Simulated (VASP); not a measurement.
Set up this calculation in VASP 6.6.1, as the native input.

| Property | Result |
| --- | --- |
| Task | single point |
| Functional | r2SCAN |
| Potentials or basis | VASP PAW PBE potentials, release 64 (W_sv, Se) |
| Cutoff | 520 eV |
| k mesh | 12 × 12 × 1 |
| Occupations | gaussian, width 0.01 eV |
| Spin | no spin polarisation |
| Dipole correction | yes |
| Further INCAR settings | ALGO = Normal; EDIFF = 1e-06; NBANDS = 20 |

The system is WSe2, a slab with vacuum.

```
W Se
1.0
     3.24813    0.00000    0.00000
    -1.62407    2.87037    0.00000
     0.00000    0.00000   31.23778
W Se
1 2
Direct
  0.33415 0.66829 0.28811
  0.66626 0.33252 0.34166
  0.66626 0.33252 0.23456
```

This cell differs from its parent crystal: uniaxial x strain -2.0%.

One way to write it, as run:

POSCAR

```
WSe2
1.0
    3.2481338197      0.0000000000      0.0000000000
   -1.6240669099      2.8703738804      0.0000000000
    0.0000000000      0.0000000000     31.2377754424
W Se
1 2
Direct
    0.3341465025      0.6682930050      0.2881127056
    0.6662600821      0.3325201641      0.3416617457
    0.6662600821      0.3325201641      0.2345636655
```

INCAR.step1

```
SYSTEM = WSe2
PREC = Accurate
ENCUT = 520
ISMEAR = 0
SIGMA = 0.01
LREAL = .FALSE.
LASPH = .TRUE.
NELM = 100
LDIPOL = .TRUE.
IDIPOL = 3
DIPOL = 0.5 0.5 0.288
NBANDS = 20
GGA = PE
ALGO = Normal
EDIFF = 1E-4
LWAVE = .TRUE.
LCHARG = .FALSE.
```

INCAR.step2

```
SYSTEM = WSe2
PREC = Accurate
ENCUT = 520
EDIFF = 1E-6
ISMEAR = 0
SIGMA = 0.01
LREAL = .FALSE.
LASPH = .TRUE.
NELM = 100
ALGO = Normal
ISIF = 2
LWAVE = .FALSE.
LCHARG = .FALSE.
LDIPOL = .TRUE.
IDIPOL = 3
DIPOL = 0.5 0.5 0.288
METAGGA = R2SCAN
LMIXTAU = .TRUE.
NBANDS = 20
ISTART = 1
```

KPOINTS

```
Automatic mesh
0
G
  12 12 1
  0 0 0
```

Potentials or basis: VASP PAW PBE potentials, release 64 (W_sv, Se).

The run is started by

```sh
$ cat potpaw_PBE.64/W_sv/POTCAR potpaw_PBE.64/Se/POTCAR > POTCAR
$ cp INCAR.step1 INCAR
$ mpirun -np 1 vasp_std > vasp.out
$ cp INCAR.step2 INCAR
$ mpirun -np 1 vasp_std > vasp.out
```

Results of the run:

```yaml
Largest_force: 0.047 eV/Å
Band_gap_on_the_k_mesh: 1.77 eV
```

Caveat: the cell differs from its parent crystal (uniaxial x strain -2.0%); the PAW data sets were made with another functional, which shifts forces and pressure a little; spin-orbit coupling is left out, which moves the levels of the heavy elements.

Run time: 31 min on 1 thread of Oxide Virtual Turin-like Processor (shared host), peak memory 0.56 GiB.
